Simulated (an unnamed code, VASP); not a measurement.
**Two plane-wave programs on AlP**

```xyz
2
Lattice="3.7760 0.0000 0.0000 -1.8880 3.2701 0.0000 0.0000 0.0000 28.0000" Properties=species:S:1:pos:R:3 pbc="T T T"
Al    0.0000    2.1801   14.0000
P     1.8880    1.0900   14.0000
```

Alike in both runs: task single point; functional LDA; k mesh 9 × 9 × 1; occupations gaussian, width 0.02 eV; no spin polarisation.

|  | VASP | unnamed code |
| --- | --- | --- |
| version | VASP 6.6.1 | unnamed code |
| potentials or method | VASP PAW LDA potentials, release 64 (Al, P), cutoff 400 eV | scalar-relativistic, plane waves, PAW |
| valence electrons in the cell | 8 | 8 |

VASP gave:

```
gap on the k mesh at the Fermi level (eV) : 2.56
least direct gap on the mesh (eV)         : 2.71
```

Question: Estimate the unnamed code's values.

Answer: gap on the k mesh at the Fermi level (eV): 2.55; least direct gap on the mesh (eV): 2.71.

LDA's correlation is that of Perdew and Zunger in VASP and of Perdew and Wang (1992) in the unnamed code.

Time and hardware:

|  | VASP | unnamed code |
| --- | --- | --- |
| wall time | not given | 2.9 s |
| run on | 1 core | 1 thread |
| processor | Intel Xeon 8259CL | Intel Xeon 6975P-C (Granite Rapids) |
| launch command | `mpirun -np 1 vasp_std > vasp.out` | `dft run input.yaml --threads 1 --pin off --max-ram 3072MiB --backend cpu --events-out ev --progress --plain --runs-dir out` |

Each time is that of a single run on a host shared with other jobs, which can slow it. A run may also have computed things that aren't shown. The unnamed code was a development build.
